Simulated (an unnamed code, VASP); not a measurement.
# One calculation of Si2As, two programs

```xyz
6
Lattice="0.0000 4.3645 3.4181 3.4186 0.0000 3.4181 3.4186 4.3645 0.0000" Properties=species:S:1:pos:R:3 pbc="T T T"
Si    1.7093    0.9226    1.7090
Si    1.7093    3.4418    1.7090
Si    3.4186    1.2596    3.4181
Si    3.4186    7.4693    3.4181
As    5.1279    6.5467    5.1271
As    3.4186    4.3645    3.4181
```

Alike in both runs: functional PBE; k mesh 10 × 10 × 10; occupations gaussian, width 0.1 eV; no spin polarisation.

The unnamed code relaxed the structure, and its values are those at the end. VASP's run is a single point on that final structure, the one shown.

|  | VASP | unnamed code |
| --- | --- | --- |
| version | VASP 6.6.1 | unnamed code |
| potentials or method | VASP PAW PBE potentials, release 64 (Si, As) | scalar-relativistic, plane waves, PAW |
| plane-wave cutoff (eV) | 520 | 420 |
| valence electrons in the cell | 26 | 46 |

VASP gave:

| Property | Result |
| --- | --- |
| gap on the k mesh at the Fermi level (eV) | none |
| pressure (GPa) | 0.1 |
| rms of the force components (eV/Å) | 0.004 |

Problem. Estimate the unnamed code's values.

Solution. gap on the k mesh at the Fermi level (eV): none; pressure (GPa): 0.0; rms of the force components (eV/Å): 0.000.

A gap of «none» marks a metal or a gap that the smearing closes. VASP's potentials hold 26 valence electrons a cell and the unnamed code's 46, so a difference there can come from the potentials and not from the codes.

How long it took:

- unnamed code: 10 min of wall time on 1 thread of an Arm Neoverse V1, started by `dft run input.yaml --threads 1 --pin off --max-ram 2560MiB --backend cpu --events-out ev --progress --plain --runs-dir out`.

Each run was timed once on a host shared with other jobs, which can slow it. The unnamed code's time covers its whole relaxation, of 16 steps. The unnamed code was a development build.
